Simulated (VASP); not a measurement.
Write the native input for VASP 6.6.1 that does the following.

```
Task                   : single point
Functional             : LDA
Potentials or basis    : VASP PAW LDA potentials, release 64 (Hg, Pt)
Cutoff                 : 500 eV
k mesh                 : 3 × 3 × 3
Occupations            : methfessel-paxton, width 0.1 eV
Spin                   : no spin polarisation
Dipole correction      : no
Further INCAR settings : ALGO = Normal; EDIFF = 1e-06; NBANDS = 31
```

The structure of Hg3Pt lies in POSCAR:

```
Hg3Pt
1.0
    4.3442210000      0.0000000000      0.0000000000
    0.0000000000      4.3442210000      0.0000000000
    0.0000000000      0.0000000000      4.3442210000
Hg Pt
3 1
Direct
    0.0031331354      0.5068248344      0.4917985391
    0.4928091274     -0.0032496301      0.4975503082
    0.5066441147      0.4956449634      0.0128567473
   -0.0026594012      0.0008018502     -0.0022678678
```

The input as run:

INCAR

```
SYSTEM = Hg3Pt
  PREC = Accurate
  ENCUT = 500
  EDIFF = 1E-6
  ISMEAR = 1
  SIGMA = 0.1
  LREAL = .FALSE.
  LASPH = .TRUE.
  NELM = 120
  ALGO = Normal
  ISIF = 2
  LWAVE = .FALSE.
  LCHARG = .TRUE.
  GGA = CA
  LELF = .TRUE.
  LVHAR = .TRUE.
  NBANDS = 31
  GGA_COMPAT = .FALSE.
```

KPOINTS

```
Automatic mesh
0
G
  3 3 3
  0 0 0
```

Potentials or basis: VASP PAW LDA potentials, release 64 (Hg, Pt).

Run with:

```bash
$ cat potpaw_LDA.64/Hg/POTCAR potpaw_LDA.64/Pt/POTCAR > POTCAR
$ mpirun -np 1 vasp_std > vasp.out
```

It gave:

```json
{
 "Pressure": "-9.4 GPa",
 "Largest force": "0.231 eV/Å",
 "Band gap on the k mesh": "zero (bands 23 and 24 overlap by 1.67 eV)"
}
```

Caveat: the k points lie up to 0.48 Å⁻¹ apart, too coarse for converged energies and pressures of a metal; spin-orbit coupling is left out, which moves the levels of the heavy elements.

Run time: 25 s on 1 thread of AMD EPYC (Zen 3), on a shared host, peak memory 0.14 GiB.
